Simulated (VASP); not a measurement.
Runs of VASP 6.6.1 on HfBi3O. The structure is that of space group P6/mmm (No. 191), or close to it. The cells are those of the table. The cell was generated, and may not be a known phase.

```tsv
task	cell	k mesh	cutoff (eV)	gap on the mesh (eV)	pressure (GPa)	relaxed volume (Å³/atom)
relaxation of cell and atoms	relaxed from a = 6.575, b = 6.575, c = 3.849 Å, angles 90.0, 90.0, 120.0°, 5 atoms	6 × 6 × 10	600	none	0.0	28.47
relaxation of cell and atoms	relaxed from a = 4.676, b = 4.676, c = 7.092 Å, angles 90.0, 90.0, 120.0°, 5 atoms	6 × 6 × 4	600	none	0.0	27.43
single point	a = 6.575, b = 6.575, c = 3.849 Å, angles 90.0, 90.0, 120.0°, 5 atoms	6 × 6 × 4	520	none	(b)	-
single point	a = 6.531, b = 6.531, c = 3.868 Å, angles 90.0, 90.0, 120.0°, 5 atoms	6 × 6 × 10	520	none	-0.4	-
single point	a = 4.676, b = 4.676, c = 7.092 Å, angles 90.0, 90.0, 120.0°, 5 atoms	6 × 6 × 4	520	none	(a)	-
```

Alike in all rows: level PBE; potentials or basis VASP PAW PBE potentials, release 64 (Hf_pv, Bi_d, O); no spin polarisation; smearing gaussian 0.1 eV.

Task: Fill in the values left out.

Result: (a) 76.7; (b) -0.3.

Caveats: some runs use coarse meshes; spin-orbit coupling is left out, which moves the levels of the heavy elements; a cell axis changed by over 15 % at a fixed basis, so the end point is rough (at least some runs); the stress differs along the axes, from -7 to 118 GPa (at least some runs).

A k mesh can miss the band edges, and the runs leave out spin-orbit coupling on Bi, Hf.

A gap of «none» marks levels without a gap at the run's occupations.

Wall times with 5 atoms in the input: PBE single point (3 runs), 2 to 3.6 min each; PBE cell relaxation (2 runs), 15 to 47 min each. They ran on one MPI rank of Intel Xeon Platinum 8488C (Sapphire Rapids). Launch command: `mpirun -np 1 vasp_std > vasp.out`. The times give a sense of scale, and aren't a controlled comparison. The hosts were shared with other jobs.
